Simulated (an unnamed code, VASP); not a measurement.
# Two plane-wave programs on Ga4Sb3P

```xyz
8
Lattice="4.2606 0.0000 0.0000 0.0000 8.5261 0.0000 0.0000 0.0000 6.0019" Properties=species:S:1:pos:R:3 pbc="T T T"
P     0.0000    0.0000    0.0060
Ga    2.1303    0.0000    4.7183
Ga    0.0000    6.5714    1.4219
Ga    2.1303    4.2630    4.4288
Ga    0.0000    1.9547    1.4219
Sb    2.1303    6.4886    3.0028
Sb    0.0000    4.2630    0.0034
Sb    2.1303    2.0375    3.0028
```

Alike in both runs: task single point; functional r2SCAN; k mesh 6 × 4 × 4; occupations fermi-dirac, width 0.02 eV; no spin polarisation.

|  | VASP | unnamed code |
| --- | --- | --- |
| version | VASP 6.6.1 | unnamed code |
| potentials or method | VASP PAW PBE potentials, release 64 (P, Ga_d, Sb) | plane waves, PAW |
| plane-wave cutoff (eV) | 520 | 500 |
| valence electrons in the cell | 72 | 102 |

```tsv
	VASP	unnamed code	unnamed code less VASP
pressure (GPa)	-1.6	-1.7	-0.07
rms of the force components (eV/Å)	0.017	0.018	+0.0012
```

VASP's potentials were made for PBE, not for r2SCAN. VASP's potentials hold 72 valence electrons a cell and the unnamed code's 102, so a difference there can come from the potentials and not from the codes.

Neither program's run includes spin-orbit coupling.

Run times:

- unnamed code: 38 s of wall time on 2 threads of an Arm Neoverse V2, started by `dft run input.yaml --threads 2 --pin off --max-ram 3686MiB --backend cpu --events-out ev --progress --plain --runs-dir out`.

Each time is that of a single run on a host shared with other jobs, which can slow it. A run may also have computed things that aren't shown. The unnamed code was a development build.
